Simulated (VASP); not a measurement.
# Tl4Te (P-43m) in VASP: relaxation of cell and atoms with PBE

Aim: the relaxation of cell and atoms of Tl4Te with PBE.

Everything below comes from runs of VASP 6.6.1. Logs are shortened: lines on timing, memory, paths and dates and some standing lists are left out, and cuts for length are marked.

## Step 1: The cell of the first run

The structure is cubic, space group P-43m (No. 215). Conventional cell: a = 5.639 Å, b = 5.639 Å, c = 5.639 Å, α = 90.00°, β = 90.00°, γ = 90.00°. Within 3.7 Å of Tl (site symmetry 3m) lie 1 Te at 2.81 Å and 3 Tl at 3.39 Å. Te (site symmetry -43m) has 4 Tl at 2.81 Å within 3.7 Å.

The cell was generated, and may not be a known phase.

## Step 2: Relaxation of cell and atoms, PBE

INCAR

```
PREC     = Accurate       # precision mode
ENCUT    = 500            # plane-wave cutoff, eV
EDIFF    = 1E-7           # SCF threshold, eV
ISMEAR   = 0              # smearing method
SIGMA    = 0.2            # smearing width, eV
LREAL    = False          # projectors in reciprocal space
LASPH    = True           # aspherical terms in the spheres
NELM     = 120            # most SCF steps
ALGO     = Normal         # electronic algorithm
ISIF     = 3              # what is computed and relaxed
LWAVE    = False          # write WAVECAR
LCHARG   = False          # write CHGCAR
GGA      = PE             # functional
IBRION   = 2              # ionic algorithm
NSW      = 36             # ionic steps
EDIFFG   = -0.08          # ionic threshold
GGA_COMPAT= False        
NELMIN   = 4
```

KPOINTS

```
Automatic mesh
0
Gamma
  3 3 3
```

POSCAR

```
Tl4Te
1.0
    5.6392803700      0.0000000000      0.0000000000
    0.0000000000      5.6392803700      0.0000000000
    0.0000000000      0.0000000000      5.6392803700
Tl Te
4 1
Direct
    0.7875314600      0.7875314600      0.7875314600
    0.2124685400      0.2124685400      0.7875314600
    0.2124685400      0.7875314600      0.2124685400
    0.7875314600      0.2124685400      0.2124685400
    0.5000000000      0.5000000000      0.5000000000
```

Potentials or basis: VASP PAW PBE potentials, release 64 (Tl_d, Te).

The run is started by

```
$ cat potpaw_PBE.64/Tl_d/POTCAR potpaw_PBE.64/Te/POTCAR > POTCAR
$ mpirun -np 1 vasp_std > vasp.out
```

OUTCAR:

```text
PREC = Accurate
   ENCUT = 500
   EDIFF = 1E-7
   ISMEAR = 0
   LREAL = False
   LASPH = True
   NELM = 120
   ISIF = 3
   GGA = PE
   IBRION = 2
   NSW = 36
   EDIFFG = -0.08
   NELMIN = 4

 ion  position               nearest neighbor table
   1  0.788  0.788  0.788-   5 2.81   3 3.39   4 3.39   2 3.39   3 4.03   4 4.03   2 4.03   4 4.03
                             2 4.03   3 4.03
   2  0.212  0.212  0.788-   5 2.81   3 3.39   4 3.39   1 3.39   1 4.03   4 4.03   1 4.03   3 4.03
                             3 4.03   4 4.03
   3  0.212  0.788  0.212-   5 2.81   2 3.39   4 3.39   1 3.39   1 4.03   4 4.03   1 4.03   2 4.03
                             2 4.03   4 4.03
   4  0.788  0.212  0.212-   5 2.81   2 3.39   3 3.39   1 3.39   1 4.03   3 4.03   1 4.03   2 4.03
                             2 4.03   3 4.03
   5  0.500  0.500  0.500-   1 2.81   2 2.81   3 2.81   4 2.81

  LATTYP: Found a simple cubic cell.
 ALAT       =     5.6392803700

  Lattice vectors:

 A1 = (   5.6392803700,   0.0000000000,   0.0000000000)
 A2 = (   0.0000000000,   5.6392803700,   0.0000000000)
 A3 = (   0.0000000000,   0.0000000000,   5.6392803700)

Analysis of symmetry for initial positions (statically):
=====================================================================
 Subroutine PRICEL returns:
 Original cell was already a primitive cell.

 Routine SETGRP: Setting up the symmetry group for a
 simple cubic supercell.

 Subroutine GETGRP returns: Found 24 space group operations
 (whereof 24 operations were pure point group operations)
 out of a pool of 48 trial point group operations.

The static configuration has the point symmetry T_d .

Analysis of symmetry for dynamics (positions and initial velocities):
=====================================================================
 Subroutine PRICEL returns:
 Original cell was already a primitive cell.

 Routine SETGRP: Setting up the symmetry group for a
 simple cubic supercell.

 Subroutine GETGRP returns: Found 24 space group operations
 (whereof 24 operations were pure point group operations)
 out of a pool of 48 trial point group operations.

The dynamic configuration has the point symmetry T_d .

 Subroutine INISYM returns: Found 24 space group operations
 (whereof 24 operations are pure point group operations),
 and found     1 'primitive' translations

----------------------------------------------------------------------------------------

                                     Primitive cell

  volume of cell :     179.3375

  direct lattice vectors                    reciprocal lattice vectors
     5.639280370  0.000000000  0.000000000     0.177327590  0.000000000  0.000000000
     0.000000000  5.639280370  0.000000000     0.000000000  0.177327590  0.000000000
     0.000000000  0.000000000  5.639280370     0.000000000  0.000000000  0.177327590

  length of vectors
     5.639280370  5.639280370  5.639280370     0.177327590  0.177327590  0.177327590

  position of ions in fractional coordinates (direct lattice)
     0.787531460  0.787531460  0.787531460
     0.212468540  0.212468540  0.787531460
     0.212468540  0.787531460  0.212468540
     0.787531460  0.212468540  0.212468540
     0.500000000  0.500000000  0.500000000

  ion indices of the primitive-cell ions
   primitive index   ion index
                 1           1
                 2           2
                 3           3
                 4           4
                 5           5

----------------------------------------------------------------------------------------

 KPOINTS: Automatic mesh

Automatic generation of k-mesh.
 Grid dimensions read from file:
 generate k-points for:    3    3    3

 Generating k-lattice:

  Cartesian coordinates                     Fractional coordinates (reciprocal lattice)
     0.059109197  0.000000000  0.000000000     0.333333333  0.000000000  0.000000000
     0.000000000  0.059109197  0.000000000     0.000000000  0.333333333  0.000000000
     0.000000000  0.000000000  0.059109197     0.000000000  0.000000000  0.333333333

  Length of vectors
     0.059109197  0.059109197  0.059109197

  Shift w.r.t. Gamma in fractional coordinates (k-lattice)
     0.000000000  0.000000000  0.000000000

 Subroutine IBZKPT returns following result:
 ===========================================

 Found      4 irreducible k-points:

 Following reciprocal coordinates:
            Coordinates               Weight
  0.000000  0.000000  0.000000      1.000000
  0.333333  0.000000  0.000000      6.000000
  0.333333  0.333333  0.000000     12.000000
  0.333333  0.333333  0.333333      8.000000
   k-points           NKPTS =      4   k-points in BZ     NKDIM =      4   number of bands    NBANDS=     34
   number of dos      NEDOS =    301   number of ions     NIONS =      5
   total plane-waves  NPLWV =  74088
   dimension x,y,z NGX =    42 NGY =   42 NGZ =   42
   dimension x,y,z NGXF=    84 NGYF=   84 NGZF=   84
   ions per type =               4   1
   NGX,Y,Z   is equivalent  to a cutoff of  12.38, 12.38, 12.38 a.u.
   NGXF,Y,Z  is equivalent  to a cutoff of  24.76, 24.76, 24.76 a.u.
 SYSTEM =  unknown system
   PREC   = accura    normal or accurate (medium, high low for compatibility)
   ISTART =      0    job   : 0-new  1-cont  2-samecut
   ICHARG =      2    charge: 1-file 2-atom 10-const
   ISPIN  =      1    spin polarized calculation?
   LNONCOLLINEAR =      F non collinear calculations
   LSORBIT =      F    spin-orbit coupling
   LASPH  =      T    aspherical Exc in radial PAW
   ENCUT  =  500.0 eV  36.75 Ry    6.06 a.u.  10.28 10.28 10.28*2*pi/ulx,y,z
   NELM   =    120;   NELMIN=  4; NELMDL= -5     # of ELM steps
   EDIFF  = 0.1E-06   stopping-criterion for ELM
   LREAL  =      F    real-space projection
   EDIFFG = -.8E-01   stopping-criterion for IOM
   NSW    =     36    number of steps for IOM
   IBRION =      2    ionic relax: 0-MD 1-quasi-New 2-CG
   NFREE  =      1    steps in history (QN), initial steepest desc. (CG)
   ISIF   =      3    stress and relaxation
   ISYM   =      2    0-nonsym 1-usesym 2-fastsym
   POTIM  = 0.5000    time-step for ionic-motion
   TEBEG  =    0.0;   TEEND  =   0.0 temperature during run
   PSTRESS=    0.0 pullay stress
   NELECT =      58.0000    total number of electrons
   NUPDOWN=      -1.0000    fix difference up-down
   EMIN   =  10.00;   EMAX   =-10.00  energy-range for DOS
   EFERMI =   0.00;   METHOD = LEGACY
   ISMEAR =     0;   SIGMA  =   0.20  broadening in eV -4-tet -1-fermi 0-gaus
   EFERMI_NEDOS =   21; number of points for ismear=-14 and -15
   IALGO  =     38    algorithm
   IMIX   =      4    mixing-type and parameters
     AMIX     =   0.40;   BMIX     =  1.00
     AMIX_MAG =   1.60;   BMIX_MAG =  1.00
  volume/ion in A,a.u.               =      35.87       242.05
  Fermi-wavevector in a.u.,A,eV,Ry     =   1.123726  2.123534 17.180898  1.262760
  Thomas-Fermi vector in A             =   2.260394
   LORBIT       =      0    0 simple, 1 ext, 2 COOP (PROOUT), +10 PAW based schemes
   GGA     = PE    functional components
   LHFCALC =     F    Hartree Fock is set to
   AEXX    =    0.0000 exact exchange contribution
   IVDW    =     0    specifies the selected vdW correction
   LEPSILON=     F    determine dielectric tensor
   LRPA    =     F    only Hartree local field effects (RPA)
 conjugate gradient relaxation of ions
 non-spin polarized calculation
 Gauss-broadening in eV      SIGMA  =   0.20
  energy-cutoff  :      500.00
  volume of cell :      179.34
 maximum number of plane-waves:      4558
 NGX is ok and might be reduce to    42

--------------------------------------- Ionic step        1  -------------------------------------------

 number of electron      58.0000017 magnetization

 Free energy of the ion-electron system (eV)
  ---------------------------------------------------
  ext. energy  EPLUGINS =         0.00000000
  ---------------------------------------------------
  free energy    TOTEN  =       -11.04821504 eV

  energy without entropy =      -10.98784146  energy(sigma->0) =      -11.01802825

------------------------ aborting loop because EDIFF is reached ----------------------------------------

  FORCE on cell =-STRESS in cart. coord.  units (eV):
  Direction    XX          YY          ZZ          XY          YZ          ZX
  --------------------------------------------------------------------------------------
  -------------------------------------------------------------------------------------
  Total        4.7872352      4.7872352      4.7872352      0.0000000     -0.0000000      0.0000000
  in kB       42.7685264     42.7685264     42.7685264      0.0000000     -0.0000000      0.0000000
  external PRESSURE =      42.7685264 kB  Pullay stress =       0.0000000 kB
[... 141 lines left out ...]
  energy  without entropy=      -11.4451187540  energy(sigma->0) =      -11.48646174

--------------------------------------- Ionic step        5  -------------------------------------------

 number of electron      58.0000000 magnetization

 Free energy of the ion-electron system (eV)
  ---------------------------------------------------
  ext. energy  EPLUGINS =         0.00000000
  ---------------------------------------------------
  free energy    TOTEN  =       -11.52998038 eV

  energy without entropy =      -11.44690515  energy(sigma->0) =      -11.48844277

 E-fermi :   3.7715     XC(G=0):  -8.2276

 val. band max:        3.6818470592   @ k =   0.3333   0.3333   0.0000
 cond. band min:       3.9182564671   @ k =   0.3333   0.3333   0.0000
 fundamental gap:      0.2364094079
 Fermi energy:         3.7714893173

 k-point     1 :       0.0000    0.0000    0.0000
  band No.  band energies     occupation
      1      -8.5913      2.00000
      2      -8.0801      2.00000
      3      -8.0801      2.00000
      4      -8.0663      2.00000
      5      -8.0663      2.00000
      6      -8.0663      2.00000
[... 169 lines left out ...]
  FREE ENERGIE OF THE ION-ELECTRON SYSTEM (eV)
  ---------------------------------------------------
  free  energy   TOTEN  =       -11.5299803785 eV

  energy  without entropy=      -11.4469051534  energy(sigma->0) =      -11.48844277

 reached required accuracy - stopping structural energy minimisation
```

It took 2.7 min on 1 thread of Intel Xeon 8481C, shared host; peak memory 0.27 GiB.

What came out:

| Property | Result |
| --- | --- |
| Free energy | -11.5300 eV |
| Relaxed volume | 41.87 Å³/atom |
| Relaxed cell | a = 5.938 Å, b = 5.938 Å, c = 5.938 Å, α = 90.00°, β = 90.00°, γ = 90.00° |
| Space group after relaxing (to 0.1 Å) | P-43m (No. 215) |
| Energy gained by relaxing | 96.4 meV/atom |
| Ionic steps | 5 |
| Pressure after relaxing | -0.1 GPa |
| Largest force after relaxing | 0.079 eV/Å |
| Band gap on the k mesh | zero (bands 29 and 30 overlap by 0.84 eV) |

Forces on the atoms (eV/Å):
```
Tl   0.045  0.045  0.045
Tl  -0.045 -0.045  0.045
Tl  -0.045  0.045 -0.045
Tl   0.045 -0.045 -0.045
Te   0.000  0.000  0.000
```

Step by step:
```
step  energy change (eV)  largest force (eV/Å)  pressure (GPa)  volume (Å³)
   1              0.0000                1.1197            4.28       179.34
   2             -0.4700                0.2111            0.35       205.35
   3             -0.4796                0.0866           -0.15       210.85
   4             -0.4796                0.1009           -0.09       210.19
   5             -0.4818                0.0788           -0.06       209.33
```

Final structure:
```
CELL_PARAMETERS angstrom
5.93763 0.00000 0.00000
0.00000 5.93763 0.00000
0.00000 0.00000 5.93763
ATOMIC_POSITIONS crystal
Tl 0.79447 0.79447 0.79447
Tl 0.20553 0.20553 0.79447
Tl 0.20553 0.79447 0.20553
Tl 0.79447 0.20553 0.20553
Te 0.50000 0.50000 0.50000
```

Caveat: the k points lie up to 0.35 Å⁻¹ apart in the final cell, too coarse for converged energies and pressures of a metal; the volume moved by over 15 % at a fixed basis, so the end points are rough; spin-orbit coupling is left out, which moves the levels of the heavy elements; the relaxation stopped at a loose force limit of 0.08 eV/Å, so its end isn't a converged minimum.

The gap in the log of VASP goes by the Fermi energy; the results here count the filled bands.